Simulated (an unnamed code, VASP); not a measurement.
## Two plane-wave programs on ZnO

Contents of INCAR:

```
SYSTEM = ZnO
ALGO = Normal ; EDIFF = 1E-6
ENCUT = 1340 ; GGA = CA
GGA_COMPAT = .FALSE. ; ISIF = 2
ISMEAR = 0 ; LASPH = .TRUE.
LCHARG = .TRUE. ; LELF = .TRUE.
LREAL = .FALSE. ; LVHAR = .TRUE.
LWAVE = .FALSE. ; NBANDS = 26
NELM = 120 ; PREC = Accurate
SIGMA = 0.05
```

The input KPOINTS:

```
k-points
0
G
  12 12 6
  0 0 0
```

File POSCAR:

```
ZnO
1.0
    3.1457972038      0.0000000000      0.0000000000
   -1.5728986019      2.7243402936      0.0000000000
    0.0000000000      0.0000000000      5.2896579982
Zn O
2 2
Direct
    0.3333333333      0.6666666667      0.0018514197
    0.6666666667      0.3333333333      0.5018514197
    0.3333333333      0.6666666667      0.3802485803
    0.6666666667      0.3333333333      0.8802485803
```

Input for the unnamed code:

```yaml
crystal:
  lattice:
    - [3.1457972038, 0.0, 0.0]
    - [-1.5728986019, 2.7243402936, 0.0]
    - [0.0, 0.0, 5.2896579982]
  atoms:
    - { symbol: Zn, position: [0.3333333333, 0.6666666667, 0.0018514197] }
    - { symbol: Zn, position: [0.6666666667, 0.3333333333, 0.5018514197] }
    - { symbol: O, position: [0.3333333333, 0.6666666667, 0.3802485803] }
    - { symbol: O, position: [0.6666666667, 0.3333333333, 0.8802485803] }
basis:
  ecutwfc: 520.0
kpoints:
  mp_grid: { grid: [12, 12, 6] }
hamiltonian:
  xc: lda
  pseudopotentials: { kind: paw, paw: { folder: soft_1 } }
scf:
  occupations: { method: gaussian, width: 0.05 }
output:
  forces: true
  stress: true
  eigenvalues: true
```

Alike in both runs: task single point; functional LDA; k mesh 12 × 12 × 6; occupations gaussian, width 0.05 eV; no spin polarisation.

|  | VASP | unnamed code |
| --- | --- | --- |
| version | VASP 6.6.1 | unnamed code |
| potentials or method | VASP PAW LDA potentials, release 64 (Zn, O_h) | scalar-relativistic, plane waves, PAW |
| plane-wave cutoff (eV) | 1340 | 520 |
| valence electrons in the cell | 36 | 36 |

|  | VASP | unnamed code | unnamed code less VASP |
| --- | --- | --- | --- |
| gap on the k mesh at the Fermi level (eV) | 0.74 | 0.72 | -0.015 |
| least direct gap on the mesh (eV) | 0.74 | 0.72 | -0.015 |
| pressure (GPa) | 1.5 | 0.3 | -1.13 |
| traceless stress, the component that is largest in VASP (GPa) | -6.63 | -6.41 | +0.222 |
| rms of the force components (eV/Å) | 0.208 | 0.194 | -0.0135 |

The unnamed code warns that its potentials were made for another functional, while VASP's fit it. LDA's correlation is that of Perdew and Zunger in VASP and of Perdew and Wang (1992) in the unnamed code. Atom by atom the forces differ by 0.013 eV/Å (rms over components).

Run times:

- unnamed code: 22 s of wall time on 1 thread of an Arm Neoverse N1, started by `dft run input.yaml --threads 1 --pin off --max-ram 2048MiB --backend cpu --events-out ev --progress --plain --runs-dir out`.

Each time is that of a single run on a host shared with other jobs, which can slow it. A run may also have computed things that aren't shown. The unnamed code was a development build. These times show the scale of the cost.
